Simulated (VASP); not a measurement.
Write the native input for VASP 6.6.1 that does the following.

```
Task                   : single point
Functional             : r2SCAN
Potentials or basis    : VASP PAW PBE potentials, release 64 (Sn_d, O)
Cutoff                 : 520 eV
k mesh                 : 6 × 6 × 8
Occupations            : fermi-dirac, width 0.05 eV
Spin                   : no spin polarisation
Dipole correction      : no
Further INCAR settings : ALGO = Normal; EDIFF = 1e-06; NBANDS = 35
```

The system is SnO2.

```
CELL_PARAMETERS angstrom
4.83093 0.00000 0.00000
0.00000 4.83093 0.00000
0.00000 0.00000 3.24900
ATOMIC_POSITIONS crystal
Sn 0.50000 0.50000 0.50000
Sn 0.00000 0.00000 0.00000
O 0.80710 0.19290 0.50000
O 0.69290 0.69290 0.00000
O 0.19290 0.80710 0.50000
O 0.30710 0.30710 0.00000
```

One way to write it, as run:

POSCAR

```
SnO2
1.0
    4.8309255526      0.0000000000      0.0000000000
    0.0000000000      4.8309255526      0.0000000000
    0.0000000000      0.0000000000      3.2489962586
Sn O
2 4
Direct
    0.5000000000      0.5000000000      0.5000000000
    0.0000000000      0.0000000000      0.0000000000
    0.8071000000      0.1929000000      0.5000000000
    0.6929000000      0.6929000000      0.0000000000
    0.1929000000      0.8071000000      0.5000000000
    0.3071000000      0.3071000000      0.0000000000
```

INCAR.step1

```
SYSTEM = SnO2
ALGO = Normal
EDIFF = 1E-4
ENCUT = 520
GGA = PE
ISMEAR = -1
LASPH = .True.
LCHARG = .False.
LREAL = .False.
LWAVE = .True.
NBANDS = 35
NELM = 60
PREC = Accurate
SIGMA = 0.05
```

INCAR.step2

```
SYSTEM = SnO2
ALGO = Normal
EDIFF = 1E-6
ENCUT = 520
ISIF = 2
ISMEAR = -1
ISTART = 1
LASPH = .True.
LCHARG = .False.
LMIXTAU = .True.
LREAL = .False.
LWAVE = .False.
METAGGA = R2SCAN
NBANDS = 35
NELM = 60
PREC = Accurate
SIGMA = 0.05
```

KPOINTS

```
k-points
0
Gamma
  6 6 8
  0 0 0
```

Potentials or basis: VASP PAW PBE potentials, release 64 (Sn_d, O).

Command:

```console
$ cat potpaw_PBE.64/Sn_d/POTCAR potpaw_PBE.64/O/POTCAR > POTCAR
$ cp INCAR.step1 INCAR
$ mpirun -np 1 vasp_std > vasp.out
$ cp INCAR.step2 INCAR
$ mpirun -np 1 vasp_std > vasp.out
```

It gave:

```
Pressure               : -7.5 GPa
Largest force          : 0.040 eV/Å
Band gap on the k mesh : 1.29 eV
```

Caveat: the cell stands under tension; the PAW data sets were made with another functional, which shifts forces and pressure a little; spin-orbit coupling is left out, which moves the levels of the heavy elements.

Wall time 3.3 min on 1 thread of Intel(R) Xeon(R) Platinum 8488C (Sapphire Rapids), with other jobs on the host, peak memory 0.25 GiB.
